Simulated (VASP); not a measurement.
# Al in VASP: single point with PBEsol

Aim: the single point of Al with PBEsol.

Everything below comes from runs of VASP 6.6.1. Logs are shortened: lines on timing, memory, paths and dates and some standing lists are left out, and cuts for length are marked.

## Step 1: The cell of the first run

The cell holds a slab with vacuum, 6 atoms: a = 2.926 Å, b = 2.926 Å, c = 34.624 Å, α = 90.00°, β = 90.00°, γ = 120.00°.

## Step 2: Single point, PBEsol

The input, INCAR:

```
ALGO     = Normal         # electronic algorithm
DIPOL    = 0.5 0.5 0.663
EDIFF    = 1E-6           # SCF threshold, eV
ENCUT    = 400            # plane-wave cutoff, eV
GGA      = PS             # functional
GGA_COMPAT= False        
IDIPOL   = 3            
ISIF     = 2              # what is computed and relaxed
ISMEAR   = 1              # smearing method
LASPH    = True           # aspherical terms in the spheres
LCHARG   = False          # write CHGCAR
LDIPOL   = True         
LREAL    = False          # projectors in reciprocal space
LWAVE    = False          # write WAVECAR
NBANDS   = 18             # bands
NELM     = 120            # most SCF steps
NELMDL   = -8           
PREC     = Accurate       # precision mode
SIGMA    = 0.1            # smearing width, eV
```

The input, KPOINTS:

```
k-points
0
Gamma
  15 15 1
```

The input, POSCAR:

```
Al
1.0
    2.9261087288      0.0000000000      0.0000000000
   -1.4630543644      2.5340844934      0.0000000000
    0.0000000000      0.0000000000     34.6243841319
Al
6
Direct
    0.0000000000      0.0000000000      0.4997097790
    0.6666666667      0.3333333333      0.5653537668
    0.3333333333      0.6666666667      0.6310357780
    0.0000000000      0.0000000000      0.6960273027
    0.6666666667      0.3333333333      0.7609836283
    0.3333333333      0.6666666667      0.8269084932
```

Potentials or basis: VASP PAW PBE potentials, release 64 (Al).

Started as:

```sh
cat potpaw_PBE.64/Al/POTCAR > POTCAR
mpirun -np 1 vasp_std > vasp.out
```

OUTCAR:

```text
EDIFF = 1E-6
   ENCUT = 400
   GGA = PS
   ISIF = 2
   ISMEAR = 1
   LASPH = True
   LREAL = False
   NELM = 120
   NELMDL = -8
   PREC = Accurate

 ion  position               nearest neighbor table
   1  0.000  0.000  0.500-   2 2.83   2 2.83   2 2.83
   2  0.667  0.333  0.565-   1 2.83   1 2.83   1 2.83   3 2.83   3 2.83   3 2.83
   3  0.333  0.667  0.631-   4 2.81   4 2.81   4 2.81   2 2.83   2 2.83   2 2.83
   4  0.000  0.000  0.696-   5 2.81   5 2.81   5 2.81   3 2.81   3 2.81   3 2.81
   5  0.667  0.333  0.761-   4 2.81   4 2.81   4 2.81   6 2.84   6 2.84   6 2.84
   6  0.333  0.667  0.827-   5 2.84   5 2.84   5 2.84

  LATTYP: Found a hexagonal cell.
 ALAT       =     2.9261087288
 C/A-ratio  =    11.8329109890

  Lattice vectors:

 A1 = (   2.9261087288,   0.0000000000,   0.0000000000)
 A2 = (  -1.4630543644,   2.5340844934,   0.0000000000)
 A3 = (   0.0000000000,   0.0000000000,  34.6243841319)

Analysis of symmetry for initial positions (statically):
=====================================================================
 Subroutine PRICEL returns:
 Original cell was already a primitive cell.

 Routine SETGRP: Setting up the symmetry group for a
 hexagonal supercell.

 Subroutine GETGRP returns: Found  6 space group operations
 (whereof  6 operations were pure point group operations)
 out of a pool of 24 trial point group operations.

The static configuration has the point symmetry C_3v.

Analysis of symmetry for dynamics (positions and initial velocities):
=====================================================================
 Subroutine PRICEL returns:
 Original cell was already a primitive cell.

 Routine SETGRP: Setting up the symmetry group for a
 hexagonal supercell.

 Subroutine GETGRP returns: Found  6 space group operations
 (whereof  6 operations were pure point group operations)
 out of a pool of 24 trial point group operations.

The dynamic configuration has the point symmetry C_3v.

 Subroutine INISYM returns: Found  6 space group operations
 (whereof  6 operations are pure point group operations),
 and found     1 'primitive' translations

----------------------------------------------------------------------------------------

                                     Primitive cell

  volume of cell :     256.7400

  direct lattice vectors                    reciprocal lattice vectors
     2.926108729  0.000000000  0.000000000     0.341750800  0.197309917  0.000000000
    -1.463054364  2.534084493  0.000000000     0.000000000  0.394619833  0.000000000
     0.000000000  0.000000000 34.624384132     0.000000000  0.000000000  0.028881380

  length of vectors
     2.926108729  2.926108729 34.624384132     0.394619833  0.394619833  0.028881380

  position of ions in fractional coordinates (direct lattice)
     0.000000000  0.000000000  0.499709779
     0.666666667  0.333333333  0.565353767
     0.333333333  0.666666667  0.631035778
     0.000000000  0.000000000  0.696027303
     0.666666667  0.333333333  0.760983628
     0.333333333  0.666666667  0.826908493

  ion indices of the primitive-cell ions
   primitive index   ion index
                 1           1
                 2           2
                 3           3
                 4           4
                 5           5
                 6           6

----------------------------------------------------------------------------------------

 KPOINTS: k-points

Automatic generation of k-mesh.
 Grid dimensions read from file:
 generate k-points for:   15   15    1

 Generating k-lattice:

  Cartesian coordinates                     Fractional coordinates (reciprocal lattice)
     0.022783387  0.013153994  0.000000000     0.066666667  0.000000000  0.000000000
     0.000000000  0.026307989  0.000000000     0.000000000  0.066666667  0.000000000
     0.000000000  0.000000000  0.028881380     0.000000000  0.000000000  1.000000000

  Length of vectors
     0.026307989  0.026307989  0.028881380

  Shift w.r.t. Gamma in fractional coordinates (k-lattice)
     0.000000000  0.000000000  0.000000000

 Subroutine IBZKPT returns following result:
 ===========================================

 Found     27 irreducible k-points:

 Following reciprocal coordinates:
            Coordinates               Weight
  0.000000  0.000000  0.000000      1.000000
  0.066667  0.000000  0.000000      6.000000
  0.133333  0.000000  0.000000      6.000000
  0.200000  0.000000  0.000000      6.000000
  0.266667  0.000000  0.000000      6.000000
  0.333333  0.000000  0.000000      6.000000
[... 16 lines left out ...]
  0.333333  0.200000  0.000000     12.000000
  0.400000  0.200000  0.000000      6.000000
 [... further k-points ...]
   k-points           NKPTS =     27   k-points in BZ     NKDIM =     27   number of bands    NBANDS=     18
   number of dos      NEDOS =    301   number of ions     NIONS =      6
   total plane-waves  NPLWV =  96000
   dimension x,y,z NGX =    20 NGY =   20 NGZ =  240
   dimension x,y,z NGXF=    40 NGYF=   40 NGZF=  480
   ions per type =               6
   NGX,Y,Z   is equivalent  to a cutoff of  11.36, 11.36, 11.52 a.u.
   NGXF,Y,Z  is equivalent  to a cutoff of  22.73, 22.73, 23.05 a.u.
 SYSTEM =  unknown system
   PREC   = accura    normal or accurate (medium, high low for compatibility)
   ISTART =      0    job   : 0-new  1-cont  2-samecut
   ICHARG =      2    charge: 1-file 2-atom 10-const
   ISPIN  =      1    spin polarized calculation?
   LNONCOLLINEAR =      F non collinear calculations
   LSORBIT =      F    spin-orbit coupling
   LASPH  =      T    aspherical Exc in radial PAW
   ENCUT  =  400.0 eV  29.40 Ry    5.42 a.u.   4.77  4.77 56.46*2*pi/ulx,y,z
   NELM   =    120;   NELMIN=  2; NELMDL= -8     # of ELM steps
   EDIFF  = 0.1E-05   stopping-criterion for ELM
   LREAL  =      F    real-space projection
   EDIFFG = 0.1E-04   stopping-criterion for IOM
   NSW    =      0    number of steps for IOM
   IBRION =     -1    ionic relax: 0-MD 1-quasi-New 2-CG
   NFREE  =      0    steps in history (QN), initial steepest desc. (CG)
   ISIF   =      2    stress and relaxation
   ISYM   =      2    0-nonsym 1-usesym 2-fastsym
   POTIM  = 0.5000    time-step for ionic-motion
   TEBEG  =    0.0;   TEEND  =   0.0 temperature during run
   PSTRESS=    0.0 pullay stress
   NELECT =      18.0000    total number of electrons
   NUPDOWN=      -1.0000    fix difference up-down
   EMIN   =  10.00;   EMAX   =-10.00  energy-range for DOS
   EFERMI =   0.00;   METHOD = LEGACY
   ISMEAR =     1;   SIGMA  =   0.10  broadening in eV -4-tet -1-fermi 0-gaus
   EFERMI_NEDOS =   21; number of points for ismear=-14 and -15
   IALGO  =     38    algorithm
   IMIX   =      4    mixing-type and parameters
     AMIX     =   0.40;   BMIX     =  1.00
     AMIX_MAG =   1.60;   BMIX_MAG =  1.00
  volume/ion in A,a.u.               =      42.79       288.76
  Fermi-wavevector in a.u.,A,eV,Ry     =   0.675048  1.275655  6.200031  0.455689
  Thomas-Fermi vector in A             =   1.751948
   LORBIT       =      0    0 simple, 1 ext, 2 COOP (PROOUT), +10 PAW based schemes
   GGA     = PS    functional components
   LHFCALC =     F    Hartree Fock is set to
   AEXX    =    0.0000 exact exchange contribution
   IVDW    =     0    specifies the selected vdW correction
   LEPSILON=     F    determine dielectric tensor
   LRPA    =     F    only Hartree local field effects (RPA)
 non-spin polarized calculation
 Methfessel and Paxton  Order N= 1 SIGMA  =   0.10
  energy-cutoff  :      400.00
  volume of cell :      256.74
 maximum number of plane-waves:      4698
 NGX is ok and might be reduce to    20

 dipolmoment           0.000000      0.000000      0.000036 electrons x Angstroem

 number of electron      18.0000000 magnetization

 dipolmoment           0.000000      0.000000     -0.000206 electrons x Angstroem

 Free energy of the ion-electron system (eV)
  ---------------------------------------------------
  ext. energy  EPLUGINS =         0.00000000
  ---------------------------------------------------
  free energy    TOTEN  =       -23.53291016 eV

  energy without entropy =      -23.52933266  energy(sigma->0) =      -23.53171766

 E-fermi :   0.5618     XC(G=0):  -4.5497

 val. band max:        0.5469543026   @ k =   0.2667   0.1333   0.0000
 cond. band min:       0.5774249739   @ k =   0.1333   0.1333   0.0000
 fundamental gap:      0.0304706713
 Fermi energy:         0.5617507859

 k-point     1 :       0.0000    0.0000    0.0000
  band No.  band energies     occupation
      1     -10.2637      2.00000
      2      -9.7130      2.00000
      3      -8.8566      2.00000
      4      -7.6852      2.00000
      5      -6.2186      2.00000
      6      -4.4010      2.00000
[... 10 lines left out ...]
     17       7.2643      0.00000
     18       8.9603      0.00000

 k-point     2 :       0.0667    0.0000    0.0000
  band No.  band energies     occupation
      1     -10.1614      2.00000
      2      -9.6110      2.00000
      3      -8.7552      2.00000
      4      -7.5844      2.00000
      5      -6.1186      2.00000
      6      -4.3009      2.00000
[... 10 lines left out ...]
     17       7.3554      0.00000
     18       8.6281      0.00000

 k-point     3 :       0.1333    0.0000    0.0000
  band No.  band energies     occupation
      1      -9.8551      2.00000
      2      -9.3056      2.00000
      3      -8.4514      2.00000
      4      -7.2826      2.00000
      5      -5.8189      2.00000
      6      -4.0013      2.00000
[... 412 lines left out ...]
 k-point    23 :       0.3333    0.2000    0.0000
  band No.  band energies     occupation
      1      -5.3359      2.00000
      2      -4.8024      2.00000
      3      -3.9767      2.00000
      4      -2.8589      2.00000
      5      -2.4084      2.00000
      6      -1.9130      2.00000
[... 10 lines left out ...]
     17       3.5581      0.00000
     18       4.2417      0.00000

 k-point    24 :       0.4000    0.2000    0.0000
  band No.  band energies     occupation
      1      -3.9625      2.00000
      2      -3.9574      2.00000
      3      -3.4409      2.00000
      4      -3.4271      2.00000
      5      -2.6757      2.00000
      6      -2.5895      2.00000
[... 10 lines left out ...]
     17       3.2974      0.00000
     18       3.3679      0.00000

 [... further k-points ...]

------------------------ aborting loop because EDIFF is reached ----------------------------------------

 vacuum level on the upper side and lower side of the slab       (xc-potential included)        -0.030        -0.025

  FORCE on cell =-STRESS in cart. coord.  units (eV):
  Direction    XX          YY          ZZ          XY          YZ          ZX
  --------------------------------------------------------------------------------------
  -------------------------------------------------------------------------------------
  Total       -3.4564509     -3.4564509     -0.0189475      0.0000000      0.0000000      0.0000000
  in kB      -21.5698619    -21.5698619     -0.1182410      0.0000000      0.0000000      0.0000000
  external PRESSURE =     -14.4193216 kB  Pullay stress =       0.0000000 kB

 VOLUME and BASIS-vectors are now :
 -----------------------------------------------------------------------------
  energy-cutoff  :      400.00
  volume of cell :      256.74
      direct lattice vectors                 reciprocal lattice vectors
     2.926108729  0.000000000  0.000000000     0.341750800  0.197309917  0.000000000
    -1.463054364  2.534084493  0.000000000     0.000000000  0.394619833  0.000000000
     0.000000000  0.000000000 34.624384132     0.000000000  0.000000000  0.028881380

 POSITION                                       TOTAL-FORCE (eV/Angst)
 -----------------------------------------------------------------------------------
      0.00000      0.00000     17.30214        -0.000000      0.000000     -0.045968
      1.46305      0.84469     19.57503         0.000000      0.000000      0.097519
     -0.00000      1.68939     21.84923         0.000000     -0.000000     -0.023697
      0.00000      0.00000     24.09952         0.000000      0.000000     -0.045182
      1.46305      0.84469     26.34859         0.000000      0.000000      0.002559
     -0.00000      1.68939     28.63120        -0.000000     -0.000000      0.014770
 -----------------------------------------------------------------------------------
    total drift:                                0.000000     -0.000000     -0.000009

  FREE ENERGIE OF THE ION-ELECTRON SYSTEM (eV)
  ---------------------------------------------------
  free  energy   TOTEN  =       -23.5329101620 eV

  energy  without entropy=      -23.5293326644  energy(sigma->0) =      -23.53171766

 vacuum level on the upper side and lower side of the slab         4.669         4.675
```

It took 3 min on 1 thread of Intel Xeon 8481C, shared host; peak memory 0.31 GiB.

What came out:

```yaml
Free_energy: -23.5329 eV
Largest_force: 0.098 eV/Å
Band_gap_on_the_k_mesh: zero (bands 9 and 10 overlap by 3.40 eV)
```

Forces in eV/Å, atoms in the order of the input:
```
Al   0.000  0.000 -0.046
Al   0.000  0.000  0.098
Al   0.000  0.000 -0.024
Al   0.000  0.000 -0.045
Al   0.000  0.000  0.003
Al   0.000  0.000  0.015
```

Levels at points of the mesh, in eV from the Fermi level:
```csv
k point,band 5,band 6,band 7,band 8,band 9,band 10,band 11,band 12,band 13,band 14
"(0.00, 0.00, 0.00)",-6.78,-4.96,-3.35,-1.10,1.01,2.83,3.82,4.32,4.33,5.23
```

Caveat: the PAW data sets were made with another functional, which shifts forces and pressure a little.

The gap in the log of VASP goes by the Fermi energy; the results here count the filled bands.